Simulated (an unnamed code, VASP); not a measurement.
**Two plane-wave programs on Ti2Cl**

```xyz
3
Lattice="2.2294 1.2872 3.3556 -2.2294 1.2872 3.3556 0.0000 -2.5743 3.3556" Properties=species:S:1:pos:R:3 pbc="T T T"
Ti    0.0000    0.0000    7.8902
Ti    0.0000    0.0000    2.1766
Cl    0.0000    0.0000    5.0334
```

Alike in both runs: task relaxation of cell and atoms; functional PBE; k mesh 5 × 5 × 5; occupations gaussian, width 0.2 eV; collinear spin.

```csv
,VASP,unnamed code
version,VASP 6.6.1,unnamed code
potentials or method,"VASP PAW PBE potentials, release 64 (Ti_sv, Cl)","scalar-relativistic, plane waves, PAW"
plane-wave cutoff (eV),600,420
valence electrons in the cell,31,31
```

|  | VASP | unnamed code | unnamed code less VASP |
| --- | --- | --- | --- |
| gap on the k mesh at the Fermi level, each at its own relaxed structure (eV) | none | none | - |
| net moment per atom (μB) | 0.00 | 0.00 | 0.000 |
| relaxed volume (Å³/atom) | 16.87 | 16.65 | -0.218 |
| relaxed length of the cell vector where the two differ most in proportion (Å) | 3.806 | 3.794 | -0.0129 |

A gap of «none» marks a metal or a gap that the smearing closes. The unnamed code's warnings: seeded moment not kept.

Time and hardware:

|  | VASP | unnamed code |
| --- | --- | --- |
| wall time | not given | 68 s |
| run on | 1 core | 1 thread |
| processor | Intel Xeon 8259CL | Intel Xeon at 2.5 GHz (Skylake/Cascade Lake) |
| launch command | `mpirun -np 1 vasp_std > vasp.out` | `dft run input.yaml --threads 1 --pin off --max-ram 2560MiB --backend cpu --events-out ev --progress --plain --runs-dir out` |

Each time is that of a single run on a shared host, so it is rough. The unnamed code's time covers its whole relaxation, of 7 steps. The unnamed code was a development build. These times show the scale of the cost.
